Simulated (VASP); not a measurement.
**Na4AlO: single point with PBE**

Na4AlO:

```
Na Al O
1.0
     6.56857    0.00000    0.00000
     0.00000    6.56857    0.00000
     0.00000    0.00000    6.06225
Na Al O
8 2 2
Direct
  0.75764 0.37212 0.00000
  0.24236 0.62788 0.00000
  0.37212 0.24236 0.00000
  0.24236 0.37212 0.50000
  0.75764 0.62788 0.50000
  0.62788 0.75764 0.00000
  0.62788 0.24236 0.50000
  0.37212 0.75764 0.50000
  0.00000 0.00000 0.75000
  0.00000 0.00000 0.25000
  0.50000 0.50000 0.75000
  0.50000 0.50000 0.25000
```

```json
{
  "Program": "VASP 6.6.1",
  "Task": "single point",
  "Functional": "PBE",
  "Potentials or basis": "VASP PAW PBE potentials, release 64 (Na_pv, Al, O)",
  "Cutoff": "520 eV",
  "k mesh": "6 × 6 × 6",
  "Occupations": "gaussian, width 0.1 eV",
  "Spin": "no spin polarisation"
}
```

```yaml
Pressure: 0.0 GPa
Largest_force: 0.012 eV/Å
Band_gap_on_the_k_mesh: zero (bands 37 and 38 overlap by 0.94 eV)
```

Forces on the atoms (eV/Å):
```
Na   0.010 -0.006  0.000
Na  -0.010  0.006  0.000
Na  -0.006 -0.010  0.000
Na  -0.010 -0.006  0.000
Na   0.010  0.006  0.000
Na   0.006  0.010  0.000
Na   0.006 -0.010  0.000
Na  -0.006  0.010  0.000
Al   0.000  0.000  0.000
Al   0.000  0.000  0.000
O    0.000  0.000  0.000
O    0.000  0.000  0.000
```

Levels at points of the mesh, in eV from the Fermi level:
```tsv
k point	band 34	band 35	band 36	band 37	band 38	band 39	band 40	band 41
(0.00, 0.00, 0.00)	-1.37	-0.72	-0.72	-0.43	-0.13	0.09	2.07	2.07
(0.50, 0.00, 0.00)	-1.52	-1.37	-0.96	-0.44	0.68	1.15	2.02	2.53
(0.50, 0.50, 0.00)	-1.29	-1.07	-1.07	-0.44	1.16	1.46	1.46	2.41
(0.00, 0.00, 0.50)	-1.70	0.08	0.08	0.08	0.08	0.99	0.99	1.04
(0.50, 0.00, 0.50)	-1.85	-1.00	-1.00	-0.03	-0.03	1.46	1.46	2.98
(0.50, 0.50, 0.50)	-1.70	-0.51	-0.51	-0.51	-0.51	2.32	2.32	2.96
```

Wall time 5.6 min on 1 thread of Intel(R) Xeon(R) 6975P-C (Granite Rapids), on a shared host, peak memory 0.57 GiB.
